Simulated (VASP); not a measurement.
# MoSeS in VASP: settings compared

MoSeS is run at these levels: PBE, PBE+D3(BJ), LDA; tasks: single point.

All numbers are computed with VASP 6.6.1; they aren't measurements. Logs are shortened: lines on timing, memory, paths and dates and some standing lists are left out, and cuts for length are marked.

## (1) The cell of the first run

The cell holds a slab with vacuum, 3 atoms: a = 3.284 Å, b = 3.284 Å, c = 30.264 Å, α = 90.00°, β = 90.00°, γ = 120.00°.

## (2) Single point, PBE

INCAR

```
SYSTEM = MoSeS
PREC = Accurate
ENCUT = 400
EDIFF = 1E-6
ISMEAR = 0
SIGMA = 0.02
LREAL = .FALSE.
LASPH = .TRUE.
NELM = 120
ALGO = Normal
ISIF = 2
LWAVE = .FALSE.
LCHARG = .FALSE.
LDIPOL = .TRUE.
IDIPOL = 3
DIPOL = 0.5 0.5 0.438
GGA = PE
NBANDS = 20
GGA_COMPAT = .FALSE.
NELMDL = -8
```

KPOINTS

```
Automatic mesh
0
G
  12 12 1
  0 0 0
```

POSCAR

```
MoSeS
1.0
    3.2837187069      0.0000000003      0.0000000000
   -1.6418593537      2.8437838189      0.0000000000
    0.0000000000      0.0000000000     30.2636487452
Mo S Se
1 1 1
Direct
    0.0000000000      0.0000000000      0.4401106491
    0.3333333333      0.6666666667      0.4902581495
    0.3333333333      0.6666666667      0.3841894607
```

Potentials or basis: VASP PAW PBE potentials, release 64 (Mo_sv, S, Se).

Launch:

```sh
$ cat potpaw_PBE.64/Mo_sv/POTCAR potpaw_PBE.64/S/POTCAR potpaw_PBE.64/Se/POTCAR > POTCAR
$ mpirun -np 1 vasp_std > vasp.out
```

OUTCAR:

```text
SYSTEM = MoSeS
   PREC = Accurate
   ENCUT = 400
   EDIFF = 1E-6
   ISMEAR = 0
   LREAL = .FALSE.
   LASPH = .TRUE.
   NELM = 120
   ISIF = 2
   GGA = PE
   NELMDL = -8

 ion  position               nearest neighbor table
   1  0.000  0.000  0.440-   2 2.43   2 2.43   2 2.43   3 2.54   3 2.54   3 2.54
   2  0.333  0.667  0.490-   1 2.43   1 2.43   1 2.43
   3  0.333  0.667  0.384-   1 2.54   1 2.54   1 2.54

  LATTYP: Found a hexagonal cell.
 ALAT       =     3.2837187069
 C/A-ratio  =     9.2162732093

  Lattice vectors:

 A1 = (   3.2837187069,   0.0000000003,   0.0000000000)
 A2 = (  -1.6418593537,   2.8437838189,   0.0000000000)
 A3 = (   0.0000000000,   0.0000000000,  30.2636487452)

Analysis of symmetry for initial positions (statically):
=====================================================================
 Subroutine PRICEL returns:
 Original cell was already a primitive cell.

 Routine SETGRP: Setting up the symmetry group for a
 hexagonal supercell.

 Subroutine GETGRP returns: Found  6 space group operations
 (whereof  6 operations were pure point group operations)
 out of a pool of 24 trial point group operations.

The static configuration has the point symmetry C_3v.

Analysis of symmetry for dynamics (positions and initial velocities):
=====================================================================
 Subroutine PRICEL returns:
 Original cell was already a primitive cell.

 Routine SETGRP: Setting up the symmetry group for a
 hexagonal supercell.

 Subroutine GETGRP returns: Found  6 space group operations
 (whereof  6 operations were pure point group operations)
 out of a pool of 24 trial point group operations.

The dynamic configuration has the point symmetry C_3v.

 Subroutine INISYM returns: Found  6 space group operations
 (whereof  6 operations are pure point group operations),
 and found     1 'primitive' translations

----------------------------------------------------------------------------------------

                                     Primitive cell

  volume of cell :     282.6076

  direct lattice vectors                    reciprocal lattice vectors
     3.283718707  0.000000000  0.000000000     0.304532784  0.175822085  0.000000000
    -1.641859354  2.843783819  0.000000000    -0.000000000  0.351644170  0.000000000
     0.000000000  0.000000000 30.263648745     0.000000000  0.000000000  0.033042942

  length of vectors
     3.283718707  3.283718707 30.263648745     0.351644170  0.351644170  0.033042942

  position of ions in fractional coordinates (direct lattice)
     0.000000000  0.000000000  0.440110649
     0.333333333  0.666666667  0.490258150
     0.333333333  0.666666667  0.384189461

  ion indices of the primitive-cell ions
   primitive index   ion index
                 1           1
                 2           2
                 3           3

----------------------------------------------------------------------------------------

 KPOINTS: Automatic mesh

Automatic generation of k-mesh.
 Grid dimensions read from file:
 generate k-points for:   12   12    1

 Generating k-lattice:

  Cartesian coordinates                     Fractional coordinates (reciprocal lattice)
     0.025377732  0.014651840  0.000000000     0.083333333 -0.000000000  0.000000000
    -0.000000000  0.029303681  0.000000000     0.000000000  0.083333333  0.000000000
     0.000000000  0.000000000  0.033042942     0.000000000  0.000000000  1.000000000

  Length of vectors
     0.029303681  0.029303681  0.033042942

  Shift w.r.t. Gamma in fractional coordinates (k-lattice)
     0.000000000  0.000000000  0.000000000

 Subroutine IBZKPT returns following result:
 ===========================================

 Found     19 irreducible k-points:

 Following reciprocal coordinates:
            Coordinates               Weight
  0.000000  0.000000  0.000000      1.000000
  0.083333  0.000000  0.000000      6.000000
  0.166667  0.000000  0.000000      6.000000
  0.250000  0.000000  0.000000      6.000000
  0.333333  0.000000  0.000000      6.000000
  0.416667  0.000000  0.000000      6.000000
[... 11 lines left out ...]
  0.333333  0.250000  0.000000     12.000000
  0.333333  0.333333  0.000000      2.000000
   k-points           NKPTS =     19   k-points in BZ     NKDIM =     19   number of bands    NBANDS=     20
   number of dos      NEDOS =    301   number of ions     NIONS =      3
   total plane-waves  NPLWV = 115200
   dimension x,y,z NGX =    24 NGY =   24 NGZ =  200
   dimension x,y,z NGXF=    48 NGYF=   48 NGZF=  400
   ions per type =               1   1   1
   NGX,Y,Z   is equivalent  to a cutoff of  12.15, 12.15, 10.99 a.u.
   NGXF,Y,Z  is equivalent  to a cutoff of  24.30, 24.30, 21.97 a.u.
 SYSTEM =  MoSeS
   PREC   = accura    normal or accurate (medium, high low for compatibility)
   ISTART =      0    job   : 0-new  1-cont  2-samecut
   ICHARG =      2    charge: 1-file 2-atom 10-const
   ISPIN  =      1    spin polarized calculation?
   LNONCOLLINEAR =      F non collinear calculations
   LSORBIT =      F    spin-orbit coupling
   LASPH  =      T    aspherical Exc in radial PAW
   ENCUT  =  400.0 eV  29.40 Ry    5.42 a.u.   5.35  5.35 49.35*2*pi/ulx,y,z
   NELM   =    120;   NELMIN=  2; NELMDL= -8     # of ELM steps
   EDIFF  = 0.1E-05   stopping-criterion for ELM
   LREAL  =      F    real-space projection
   EDIFFG = 0.1E-04   stopping-criterion for IOM
   NSW    =      0    number of steps for IOM
   IBRION =     -1    ionic relax: 0-MD 1-quasi-New 2-CG
   NFREE  =      0    steps in history (QN), initial steepest desc. (CG)
   ISIF   =      2    stress and relaxation
   ISYM   =      2    0-nonsym 1-usesym 2-fastsym
   POTIM  = 0.5000    time-step for ionic-motion
   TEBEG  =    0.0;   TEEND  =   0.0 temperature during run
   PSTRESS=    0.0 pullay stress
   NELECT =      26.0000    total number of electrons
   NUPDOWN=      -1.0000    fix difference up-down
   EMIN   =  10.00;   EMAX   =-10.00  energy-range for DOS
   EFERMI =   0.00;   METHOD = LEGACY
   ISMEAR =     0;   SIGMA  =   0.02  broadening in eV -4-tet -1-fermi 0-gaus
   EFERMI_NEDOS =   21; number of points for ismear=-14 and -15
   IALGO  =     38    algorithm
   IMIX   =      4    mixing-type and parameters
     AMIX     =   0.40;   BMIX     =  1.00
     AMIX_MAG =   1.60;   BMIX_MAG =  1.00
  volume/ion in A,a.u.               =      94.20       635.71
  Fermi-wavevector in a.u.,A,eV,Ry     =   0.739046  1.396594  7.431348  0.546189
  Thomas-Fermi vector in A             =   1.833114
   LORBIT       =      0    0 simple, 1 ext, 2 COOP (PROOUT), +10 PAW based schemes
   GGA     = PE    functional components
   LHFCALC =     F    Hartree Fock is set to
   AEXX    =    0.0000 exact exchange contribution
   IVDW    =     0    specifies the selected vdW correction
   LEPSILON=     F    determine dielectric tensor
   LRPA    =     F    only Hartree local field effects (RPA)
 non-spin polarized calculation
 Gauss-broadening in eV      SIGMA  =   0.02
  energy-cutoff  :      400.00
  volume of cell :      282.61
 maximum number of plane-waves:      5199
 NGX is ok and might be reduce to    24
   NGX = 11   NGY = 11   NGZ = 99

 dipolmoment           0.000000      0.000000     -0.000001 electrons x Angstroem

 number of electron      26.0000008 magnetization

 dipolmoment           0.000000      0.000000      0.037202 electrons x Angstroem

 Free energy of the ion-electron system (eV)
  ---------------------------------------------------
  ext. energy  EPLUGINS =         0.00000000
  ---------------------------------------------------
  free energy    TOTEN  =       -20.88275958 eV

  energy without entropy =      -20.88275958  energy(sigma->0) =      -20.88275958

 E-fermi :  -2.9130     XC(G=0):  -2.5702

 val. band max:       -3.1371910534   @ k =   0.0000   0.0000   0.0000
 cond. band min:      -1.7896437933   @ k =   0.3333   0.3333   0.0000
 fundamental gap:      1.3475472601
 Fermi energy:        -2.9129918011

 k-point     1 :       0.0000    0.0000    0.0000
  band No.  band energies     occupation
      1     -64.0882      2.00000
      2     -38.2145      2.00000
      3     -38.0651      2.00000
      4     -38.0651      2.00000
      5     -17.3224      2.00000
      6     -16.0258      2.00000
[... 12 lines left out ...]
     19       2.2281      0.00000
     20       2.3620      0.00000

 k-point     2 :       0.0833    0.0000    0.0000
  band No.  band energies     occupation
      1     -64.0866      2.00000
      2     -38.2108      2.00000
      3     -38.0834      2.00000
      4     -38.0693      2.00000
      5     -17.2295      2.00000
      6     -15.9814      2.00000
[... 12 lines left out ...]
     19       2.3942      0.00000
     20       2.5148      0.00000

 k-point     3 :       0.1667    0.0000    0.0000
  band No.  band energies     occupation
      1     -64.0821      2.00000
      2     -38.2008      2.00000
      3     -38.1335      2.00000
      4     -38.0808      2.00000
      5     -16.9644      2.00000
      6     -15.8556      2.00000
[... 12 lines left out ...]
     19       2.7940      0.00000
     20       2.9033      0.00000

 k-point     4 :       0.2500    0.0000    0.0000
  band No.  band energies     occupation
      1     -64.0759      2.00000
      2     -38.2011      2.00000
      3     -38.1871      2.00000
      4     -38.0965      2.00000
      5     -16.5702      2.00000
      6     -15.6714      2.00000
[... 314 lines left out ...]
 k-point    18 :       0.3333    0.2500    0.0000
  band No.  band energies     occupation
      1     -64.0612      2.00000
      2     -38.2881      2.00000
      3     -38.2051      2.00000
      4     -38.1547      2.00000
      5     -15.4366      2.00000
      6     -15.1360      2.00000
[... 12 lines left out ...]
     19       4.5802      0.00000
     20       5.7060      0.00000

 k-point    19 :       0.3333    0.3333    0.0000
  band No.  band energies     occupation
      1     -64.0604      2.00000
      2     -38.2686      2.00000
      3     -38.2359      2.00000
      4     -38.1529      2.00000
      5     -15.3654      2.00000
      6     -15.0974      2.00000
[... 12 lines left out ...]
     19       3.9376      0.00000
     20       6.1273      0.00000

------------------------ aborting loop because EDIFF is reached ----------------------------------------

 vacuum level on the upper side and lower side of the slab       (xc-potential included)         0.347        -0.360

  FORCE on cell =-STRESS in cart. coord.  units (eV):
  Direction    XX          YY          ZZ          XY          YZ          ZX
  --------------------------------------------------------------------------------------
  -------------------------------------------------------------------------------------
  Total       -0.9055231     -0.9055231     -0.0661848     -0.0000000     -0.0000000     -0.0000000
  in kB       -5.1336505     -5.1336505     -0.3752191     -0.0000000     -0.0000000     -0.0000000
  external PRESSURE =      -3.5475067 kB  Pullay stress =       0.0000000 kB

 VOLUME and BASIS-vectors are now :
 -----------------------------------------------------------------------------
  energy-cutoff  :      400.00
  volume of cell :      282.61
      direct lattice vectors                 reciprocal lattice vectors
     3.283718707  0.000000000  0.000000000     0.304532784  0.175822085  0.000000000
    -1.641859354  2.843783819  0.000000000    -0.000000000  0.351644170  0.000000000
     0.000000000  0.000000000 30.263648745     0.000000000  0.000000000  0.033042942

 POSITION                                       TOTAL-FORCE (eV/Angst)
 -----------------------------------------------------------------------------------
      0.00000      0.00000     13.31935         0.000000      0.000000      0.044119
     -0.00000      1.89586     14.83700         0.000000      0.000000     -0.005959
     -0.00000      1.89586     11.62697        -0.000000     -0.000000     -0.038160
 -----------------------------------------------------------------------------------
    total drift:                                0.000000     -0.000000     -0.000804

  FREE ENERGIE OF THE ION-ELECTRON SYSTEM (eV)
  ---------------------------------------------------
  free  energy   TOTEN  =       -20.8827595753 eV

  energy  without entropy=      -20.8827595753  energy(sigma->0) =      -20.88275958

 vacuum level on the upper side and lower side of the slab         2.792         2.071
```

It took 2.4 min on 1 thread of Intel Xeon (Emerald Rapids), shared host; peak memory 0.34 GiB.

Results:

* Free energy: -20.8828 eV
* Largest force: 0.044 eV/Å
* Band gap on the k mesh: 1.35 eV (least direct gap 1.47 eV)

Forces on the atoms (eV/Å):
```
Mo   0.000  0.000  0.044
S    0.000  0.000 -0.006
Se   0.000  0.000 -0.038
```

Levels at points of the mesh, in eV from the valence-band top:
```tsv
k point	band 11	band 12	band 13	band 14	band 15	band 16
(0.00, 0.00, 0.00)	-1.36	-1.36	0.00	2.64	2.64	2.97
(0.50, 0.00, 0.00)	-1.87	-0.94	-0.68	1.87	2.31	3.55
```

## (3) Single point, PBE+D3(BJ)

This run uses another cell than the first one.

INCAR

```
SYSTEM = MoSeS
ALGO = Normal ; DIPOL = 0.5 0.5 0.438
EDIFF = 1E-6 ; ENCUT = 400
GGA = PE ; GGA_COMPAT = .False.
IDIPOL = 3 ; ISIF = 2
ISMEAR = 0 ; IVDW = 12
LASPH = .True. ; LCHARG = .True.
LDIPOL = .True. ; LELF = .True.
LREAL = .False. ; LVACPOTAV = .True.
LVHAR = .True. ; LWAVE = .False.
NBANDS = 20 ; NELM = 120
NELMDL = -8 ; PREC = Accurate
SIGMA = 0.02
```

KPOINTS

```
k-points
0
Gamma
  12 12 1
  0 0 0
```

POSCAR

```
MoSeS
1.0
    3.2171348817     -0.0000000003      0.0000000000
   -1.6085674406      2.7861205351      0.0000000000
    0.0000000000      0.0000000000     30.2636487452
Mo S Se
1 1 1
Direct
    0.0000000000      0.0000000000      0.4401200841
    0.3333333333      0.6666666667      0.4907954752
    0.3333333333      0.6666666667      0.3836427000
```

Potentials or basis: VASP PAW PBE potentials, release 64 (Mo_sv, S, Se).

Launch:

```sh
$ cat potpaw_PBE.64/Mo_sv/POTCAR potpaw_PBE.64/S/POTCAR potpaw_PBE.64/Se/POTCAR > POTCAR
$ mpirun -np 1 vasp_std > vasp.out
```

OUTCAR:

```text
SYSTEM = MoSeS
   EDIFF = 1E-6
   ENCUT = 400
   GGA = PE
   ISIF = 2
   ISMEAR = 0
   IVDW = 12
   LASPH = .True.
   LREAL = .False.
   NELM = 120
   NELMDL = -8
   PREC = Accurate
 IVDW          = 12

 ion  position               nearest neighbor table
   1  0.000  0.000  0.440-   2 2.41   2 2.41   2 2.41   3 2.52   3 2.52   3 2.52
   2  0.333  0.667  0.491-   1 2.41   1 2.41   1 2.41
   3  0.333  0.667  0.384-   1 2.52   1 2.52   1 2.52

  LATTYP: Found a hexagonal cell.
 ALAT       =     3.2171348817
 C/A-ratio  =     9.4070189339

  Lattice vectors:

 A1 = (   3.2171348817,  -0.0000000003,   0.0000000000)
 A2 = (  -1.6085674406,   2.7861205351,   0.0000000000)
 A3 = (   0.0000000000,   0.0000000000,  30.2636487452)

Analysis of symmetry for initial positions (statically):
=====================================================================
 Subroutine PRICEL returns:
 Original cell was already a primitive cell.

 Routine SETGRP: Setting up the symmetry group for a
 hexagonal supercell.

 Subroutine GETGRP returns: Found  6 space group operations
 (whereof  6 operations were pure point group operations)
 out of a pool of 24 trial point group operations.

The static configuration has the point symmetry C_3v.

Analysis of symmetry for dynamics (positions and initial velocities):
=====================================================================
 Subroutine PRICEL returns:
 Original cell was already a primitive cell.

 Routine SETGRP: Setting up the symmetry group for a
 hexagonal supercell.

 Subroutine GETGRP returns: Found  6 space group operations
 (whereof  6 operations were pure point group operations)
 out of a pool of 24 trial point group operations.

The dynamic configuration has the point symmetry C_3v.

 Subroutine INISYM returns: Found  6 space group operations
 (whereof  6 operations are pure point group operations),
 and found     1 'primitive' translations

[... 114 lines left out ...]
   LORBIT       =      0    0 simple, 1 ext, 2 COOP (PROOUT), +10 PAW based schemes
   GGA     = PE    functional components
   LHFCALC =     F    Hartree Fock is set to
   AEXX    =    0.0000 exact exchange contribution
   IVDW    =    12    specifies the selected vdW correction
   LEPSILON=     F    determine dielectric tensor
   LRPA    =     F    only Hartree local field effects (RPA)
 non-spin polarized calculation
 Gauss-broadening in eV      SIGMA  =   0.02
  energy-cutoff  :      400.00
  volume of cell :      271.26
 maximum number of plane-waves:      4976
 NGX is ok and might be reduce to    24
   NGX = 11   NGY = 11   NGZ = 99

 dipolmoment           0.000000      0.000000     -0.000001 electrons x Angstroem

 number of electron      26.0000004 magnetization

 dipolmoment           0.000000      0.000000      0.036405 electrons x Angstroem

 Free energy of the ion-electron system (eV)
  ---------------------------------------------------
  ext. energy  EPLUGINS =         0.00000000
  ---------------------------------------------------
  free energy    TOTEN  =       -20.87943199 eV

  energy without entropy =      -20.87943199  energy(sigma->0) =      -20.87943199

 E-fermi :  -2.9748     XC(G=0):  -2.6225

 val. band max:       -3.0820238790   @ k =   0.3333   0.3333   0.0000
 cond. band min:      -1.4086862511   @ k =   0.3333   0.3333   0.0000
 fundamental gap:      1.6733376280
 Fermi energy:        -2.9748073849

 k-point     1 :       0.0000    0.0000    0.0000
  band No.  band energies     occupation
      1     -63.8743      2.00000
      2     -38.0438      2.00000
      3     -37.8244      2.00000
      4     -37.8244      2.00000
      5     -17.3764      2.00000
      6     -16.0683      2.00000
[... 426 lines left out ...]
     19       4.0862      0.00000
     20       6.3201      0.00000

------------------------ aborting loop because EDIFF is reached ----------------------------------------

 Edisp (eV)   -1.00045

 E8    (eV) :    -0.4470

  FORCE on cell =-STRESS in cart. coord.  units (eV):
  Direction    XX          YY          ZZ          XY          YZ          ZX
  --------------------------------------------------------------------------------------
  -------------------------------------------------------------------------------------
  Total      -0.07273    -0.07273    -0.06413     0.00000     0.00000     0.00000
  in kB      -0.42956    -0.42956    -0.37875     0.00000     0.00000     0.00000
  external pressure =       -0.41 kB  Pullay stress =        0.00 kB

 VOLUME and BASIS-vectors are now :
 -----------------------------------------------------------------------------
  energy-cutoff  :      400.00
  volume of cell :      271.26
      direct lattice vectors                 reciprocal lattice vectors
     3.217134882 -0.000000000  0.000000000     0.310835584  0.179461008  0.000000000
    -1.608567441  2.786120535  0.000000000     0.000000000  0.358922016  0.000000000
     0.000000000  0.000000000 30.263648745     0.000000000  0.000000000  0.033042942

 POSITION                                       TOTAL-FORCE (eV/Angst)
 -----------------------------------------------------------------------------------
      0.00000      0.00000     13.31964         0.000000      0.000000      0.046037
      0.00000      1.85741     14.85326         0.000000     -0.000000     -0.005836
      0.00000      1.85741     11.61043        -0.000000     -0.000000     -0.040201
 -----------------------------------------------------------------------------------
    total drift:                                0.000000     -0.000000     -0.000415

  FREE ENERGIE OF THE ION-ELECTRON SYSTEM (eV)
  ---------------------------------------------------
  free  energy   TOTEN  =       -21.8798862310 eV

  energy  without entropy=      -21.8798862310  energy(sigma->0) =      -21.87988623

 vacuum level on the upper side and lower side of the slab         2.892         2.157
```

Wall time 2 min (1 thread of Intel Xeon 8481C, shared host); peak memory 0.35 GiB.

Results:

| Item | Value |
| --- | --- |
| Free energy | -21.8799 eV |
| Largest force | 0.046 eV/Å |
| Band gap on the k mesh | 1.67 eV |
| Dispersion energy per atom | -0.333 eV |

Forces in eV/Å, atoms in the order of the input:
```
Mo   0.000  0.000  0.046
S    0.000  0.000 -0.006
Se   0.000  0.000 -0.040
```

(Continued in part 2 of 2.)
